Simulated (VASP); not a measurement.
# Zn (Im-3m) in VASP: notebook, part 2 of 2

VASP 6.6.1.

### 3 Relaxation of cell and atoms, BLYP+D3(BJ)

This run uses another cell than the first one, of 15.45 Å³/atom.

Input file INCAR:

```
PREC = Accurate ; ENCUT = 500
EDIFF = 1E-7 ; ISMEAR = -1
SIGMA = 0.1 ; LREAL = False
LASPH = True ; NELM = 120
ALGO = Normal ; ISIF = 3
LWAVE = False ; LCHARG = False
GGA = B5 ; ALDAX = 1.0
AGGAX = 1.0 ; AGGAC = 1.0
ALDAC = 0.0 ; IVDW = 12
VDW_S6 = 1.0 ; VDW_S8 = 2.6996
VDW_A1 = 0.4298 ; VDW_A2 = 4.2359
IBRION = 2 ; NSW = 100
EDIFFG = -0.005 ; GGA_COMPAT = False
NELMIN = 4
```

Input file KPOINTS:

```
regular mesh
0
Gamma
  10 10 10
```

Input file POSCAR:

```
Zn
1.0
   -1.5690370000      1.5690370000      1.5690370000
    1.5690370000     -1.5690370000      1.5690370000
    1.5690370000      1.5690370000     -1.5690370000
Zn
1
Direct
    0.0000000000      0.0000000000      0.0000000000
```

Potentials or basis: VASP PAW PBE potentials, release 64 (Zn).

Command:

```sh
cat potpaw_PBE.64/Zn/POTCAR > POTCAR
mpirun -np 1 vasp_std > vasp.out
```

It took 26 s on 1 thread of Intel Xeon (Emerald Rapids), shared host; peak memory 0.13 GiB.

It converged, with:

| Property | Result |
| --- | --- |
| Free energy | -1.1648 eV |
| Relaxed volume | 14.64 Å³/atom |
| Relaxed cell | a = 2.669 Å, b = 2.669 Å, c = 2.669 Å, α = 109.47°, β = 109.47°, γ = 109.47° |
| Space group after relaxing (to 0.1 Å) | Im-3m (No. 229) |
| Energy gained by relaxing | 8.7 meV/atom |
| Ionic steps | 3 |
| Pressure after relaxing | 0.0 GPa |
| Band gap on the k mesh | zero (bands 6 and 7 overlap by 5.25 eV) |
| Dispersion energy per atom | -0.935 eV |

Step by step:
| step | energy change (eV) | largest force (eV/Å) | pressure (GPa) | volume (Å³) |
| --- | --- | --- | --- | --- |
| 1 | 0.0000 | 0.0000 | -3.28 | 15.45 |
| 2 | -0.0085 | 0.0000 | -0.53 | 14.76 |
| 3 | -0.0087 | 0.0000 | 0.01 | 14.64 |

Final structure:
```xyz
1
Lattice="-1.5412 1.5412 1.5412 1.5412 -1.5412 1.5412 1.5412 1.5412 -1.5412" Properties=species:S:1:pos:R:3 pbc="T T T"
Zn    0.0000    0.0000    0.0000
```

Levels at points of the mesh, in eV from the Fermi level:
| k point | band 2 | band 3 | band 4 | band 5 | band 6 | band 7 | band 8 | band 9 | band 10 |
| --- | --- | --- | --- | --- | --- | --- | --- | --- | --- |
| (0.00, 0.00, 0.00) | -8.26 | -8.26 | -8.26 | -7.72 | -7.72 | 19.29 | 19.29 | 19.29 | 21.38 |
| (0.50, 0.00, 0.00) | -8.59 | -7.75 | -7.68 | -7.35 | -2.91 | -1.18 | 11.34 | 12.93 | 15.75 |
| (0.50, 0.50, 0.50) | -8.85 | -7.44 | -7.44 | -7.44 | 4.07 | 4.07 | 4.07 | 7.53 | 8.90 |

Caveat: the PAW data sets were made with another functional, which shifts forces and pressure a little.

### 4 Single point, BLYP+D3(BJ)

This run uses another cell than the first one, of 14.56 Å³/atom.

Input file INCAR:

```
SYSTEM = Zn
PREC     = Accurate       ! precision mode
ENCUT    = 500            ! plane-wave cutoff, eV
EDIFF    = 1E-6           ! SCF threshold, eV
ISMEAR   = -1             ! smearing method
SIGMA    = 0.1            ! smearing width, eV
LREAL    = .FALSE.        ! projectors in reciprocal space
LASPH    = .TRUE.         ! aspherical terms in the spheres
NELM     = 120            ! most SCF steps
ALGO     = Normal         ! electronic algorithm
ISIF     = 2              ! what is computed and relaxed
LWAVE    = .FALSE.        ! write WAVECAR
LCHARG   = .FALSE.        ! write CHGCAR
GGA      = B5             ! functional
ALDAX    = 1.0          
AGGAX    = 1.0          
AGGAC    = 1.0          
ALDAC    = 0.0          
IVDW     = 12             ! dispersion correction
VDW_S6   = 1.0          
VDW_S8   = 2.6996       
VDW_A1   = 0.4298       
VDW_A2   = 4.2359       
NBANDS   = 12             ! bands
GGA_COMPAT= .FALSE.
```

Input file KPOINTS:

```
Automatic mesh
0
G
  10 10 10
  0 0 0
```

Input file POSCAR:

```
Zn
1.0
   -1.5383796318      1.5383796318      1.5383796318
    1.5383796318     -1.5383796318      1.5383796318
    1.5383796318      1.5383796318     -1.5383796318
Zn
1
Direct
    0.0000000000      0.0000000000      0.0000000000
```

Command:

```sh
cat potpaw_PBE.64/Zn/POTCAR > POTCAR
mpirun -np 1 vasp_std > vasp.out
```

Run time: 15 s. Hardware: 1 thread of Intel Xeon 8481C, shared host; peak memory 0.13 GiB.

The run converged. Its results:

* Free energy: -1.1646 eV
* Pressure: 0.4 GPa
* Band gap on the k mesh: zero (bands 6 and 7 overlap by 5.25 eV)
* Dispersion energy per atom: -0.940 eV

Levels at points of the mesh, in eV from the Fermi level:
| k point | band 4 | band 5 | band 6 | band 7 | band 8 | band 9 |
| --- | --- | --- | --- | --- | --- | --- |
| (0.00, 0.00, 0.00) | -8.29 | -7.74 | -7.74 | 19.38 | 19.38 | 19.38 |
| (0.50, 0.00, 0.00) | -7.70 | -7.36 | -2.94 | -1.17 | 11.38 | 12.97 |
| (0.50, 0.50, 0.50) | -7.45 | -7.45 | 4.07 | 4.07 | 4.07 | 7.60 |

Caveat: the PAW data sets were made with another functional, which shifts forces and pressure a little.

### 5 Relaxation of cell and atoms, LDA

This run uses another cell than the first one, of 15.45 Å³/atom.

Input file INCAR:

```
PREC = Accurate ; ENCUT = 500
EDIFF = 1E-7 ; ISMEAR = -1
SIGMA = 0.1 ; LREAL = False
LASPH = True ; NELM = 120
ALGO = Normal ; ISIF = 3
LWAVE = False ; LCHARG = False
IBRION = 2 ; NSW = 100
EDIFFG = -0.005 ; GGA_COMPAT = False
NELMIN = 4
```

Input file KPOINTS:

```
Automatic mesh
0
Gamma
  10 10 10
```

Input file POSCAR:

```
Zn
1.0
   -1.5690370000      1.5690370000      1.5690370000
    1.5690370000     -1.5690370000      1.5690370000
    1.5690370000      1.5690370000     -1.5690370000
Zn
1
Direct
    0.0000000000      0.0000000000      0.0000000000
```

Potentials or basis: VASP PAW LDA potentials, release 64 (Zn).

Command:

```sh
cat potpaw_LDA.64/Zn/POTCAR > POTCAR
mpirun -np 1 vasp_std > vasp.out
```

OUTCAR:

```text
PREC = Accurate
   ENCUT = 500
   EDIFF = 1E-7
   ISMEAR = -1
   LREAL = False
   LASPH = True
   NELM = 120
   ISIF = 3
   IBRION = 2
   NSW = 100
   EDIFFG = -0.005
   NELMIN = 4

 ion  position               nearest neighbor table
   1  0.000  0.000  0.000-

  LATTYP: Found a body centered cubic cell.
 ALAT       =     3.1380740000

  Lattice vectors:

 A1 = (  -1.5690370000,   1.5690370000,   1.5690370000)
 A2 = (   1.5690370000,  -1.5690370000,   1.5690370000)
 A3 = (   1.5690370000,   1.5690370000,  -1.5690370000)

Analysis of symmetry for initial positions (statically):
=====================================================================
 Subroutine PRICEL returns:
 Original cell was already a primitive cell.

[... 289 lines left out ...]
 k-point     1 :       0.0000    0.0000    0.0000
  band No.  band energies     occupation
      1      -7.5650      2.00000
      2      -4.4663      2.00000
      3      -4.4663      2.00000
      4      -4.4663      2.00000
      5      -3.8548      2.00000
      6      -3.8548      2.00000
      7      24.3041      0.00000
      8      24.3041      0.00000
      9      24.3041      0.00000
     10      25.5037      0.00000
[... 287 lines left out ...]
 k-point    24 :      -0.3000    0.3000    0.1000
  band No.  band energies     occupation
      1      -5.1898      2.00000
      2      -4.6148      2.00000
      3      -4.1820      2.00000
      4      -3.9920      2.00000
      5      -3.8413      2.00000
      6      -3.1836      2.00000
      7      10.2611      0.00000
      8      15.7374      0.00000
      9      17.3817      0.00000
     10      22.4789      0.00000

 [... further k-points ...]

------------------------ aborting loop because EDIFF is reached ----------------------------------------

  FORCE on cell =-STRESS in cart. coord.  units (eV):
  Direction    XX          YY          ZZ          XY          YZ          ZX
  --------------------------------------------------------------------------------------
  -------------------------------------------------------------------------------------
  Total       -0.0046460     -0.0046460     -0.0046460      0.0000000      0.0000000     -0.0000000
  in kB       -0.5376049     -0.5376049     -0.5376049      0.0000000      0.0000000     -0.0000000
  external PRESSURE =      -0.5376049 kB  Pullay stress =       0.0000000 kB
[... 16 lines left out ...]
  FREE ENERGIE OF THE ION-ELECTRON SYSTEM (eV)
  ---------------------------------------------------
  free  energy   TOTEN  =        -1.7877185680 eV

  energy  without entropy=       -1.7781962261  energy(sigma->0) =       -1.78295740

 reached required accuracy - stopping structural energy minimisation
```

CONTCAR:

```text
Zn
   1.00000000000000
    -1.5127104707532930    1.5127104707532930    1.5127104707532930
     1.5127104707532930   -1.5127104707532930    1.5127104707532930
     1.5127104707532930    1.5127104707532930   -1.5127104707532930
  Zn
     1
Direct
     0.0000000000000000    0.0000000000000000    0.0000000000000000

  0.00000000E+00  0.00000000E+00  0.00000000E+00
```

It took 18 s on 1 thread of Intel Xeon 8481C, shared host; peak memory 0.12 GiB.

Results:

```yaml
Free_energy: -1.7877 eV
Relaxed_volume: 13.85 Å³/atom
Relaxed_cell: a = 2.620 Å, b = 2.620 Å, c = 2.620 Å, α = 109.47°, β = 109.47°, γ = 109.47°
Space_group_after_relaxing_to_0.1_Å: Im-3m (No. 229)
Energy_gained_by_relaxing: 44.8 meV/atom
Ionic_steps: 4
Pressure_after_relaxing: -0.1 GPa
Band_gap_on_the_k_mesh: zero (bands 6 and 7 overlap by 5.16 eV)
```

The path:
```tsv
step	energy change (eV)	largest force (eV/Å)	pressure (GPa)	volume (Å³)
1	0.0000	0.0000	-7.94	15.45
2	-0.0447	0.0000	0.09	13.80
3	-0.0448	0.0000	0.16	13.81
4	-0.0448	0.0000	-0.05	13.85
```

Final structure:
```
CELL_PARAMETERS angstrom
-1.51271 1.51271 1.51271
1.51271 -1.51271 1.51271
1.51271 1.51271 -1.51271
ATOMIC_POSITIONS crystal
Zn 0.00000 0.00000 0.00000
```

### 6 Overview

```tsv
task	level	potentials or basis	cell	gap on the mesh (eV)	pressure (GPa)	relaxed volume (Å³/atom)
single point	PBEsol+D3(BJ)	VASP PAW PBE potentials, release 64 (Zn)	a = 2.610 Å, angles 109.5°, 1 atom	none	0.5	-
relaxation of cell and atoms	BLYP+D3(BJ)	VASP PAW PBE potentials, release 64 (Zn)	relaxed from a = 2.718 Å, angles 109.5°, 1 atom	none	0.0	14.64
single point	BLYP+D3(BJ)	VASP PAW PBE potentials, release 64 (Zn)	a = 2.665 Å, angles 109.5°, 1 atom	none	0.4	-
relaxation of cell and atoms	LDA	VASP PAW LDA potentials, release 64 (Zn)	relaxed from a = 2.718 Å, angles 109.5°, 1 atom	none	-0.1	13.85
```

Alike in all rows: no spin polarisation; k mesh 10 × 10 × 10; cutoff (eV) 500; smearing fermi-dirac 0.1 eV.

Caveats: the PAW data sets were made with another functional, which shifts forces and pressure a little (at least some runs).

Absolute energies hang on the potentials; compare differences alone.
